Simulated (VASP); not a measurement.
A run of VASP 6.6.1 is set up as follows.

The input INCAR:

```
SYSTEM = TiO
  ALGO = Normal
  EDIFF = 1E-6
  ENCUT = 600
  GGA = PE
  GGA_COMPAT = .False.
  ISIF = 2
  ISMEAR = -1
  LASPH = .True.
  LCHARG = .False.
  LREAL = .False.
  LWAVE = .False.
  NBANDS = 16
  NELM = 120
  PREC = Accurate
  SIGMA = 0.05
```

KPOINTS

```
k-points
0
Gamma
  9 9 7
  0 0 0
```

Contents of POSCAR:

```
TiO
1.0
    2.9687175817      0.0000000000      0.0000000000
    0.0000000000      2.9687175817      0.0000000000
    0.0000000000      0.0000000000      3.6306784970
Ti O
1 1
Direct
    0.0000000000      0.0000000000      0.0000000000
    0.0000000000      0.0000000000      0.5000000000
```

Potentials or basis: VASP PAW PBE potentials, release 64 (Ti_sv, O).

The run is started by

```console
$ cat potpaw_PBE.64/Ti_sv/POTCAR potpaw_PBE.64/O/POTCAR > POTCAR
$ mpirun -np 1 vasp_std > vasp.out
```

Question: Estimate the band gap on the k mesh.

Answer: Zero (bands 9 and 10 overlap by 0.79 eV).

Question: Estimate the pressure.

Answer: 5.7 GPa.

Stress tensor (GPa, compression positive):
```
 1.42  0.00  0.00
 0.00  1.42  0.00
 0.00  0.00 14.16
```

Caveat: the stress differs along the axes, from 1 to 14 GPa; semilocal functionals often make such compounds metallic where correlation or magnetic order opens a gap, which also shifts bond lengths.

Cost: the PBE single point behind this (2 atoms in its input) took 30 s on one MPI rank of Intel Xeon 8481C. The host was shared, so the time is rough.
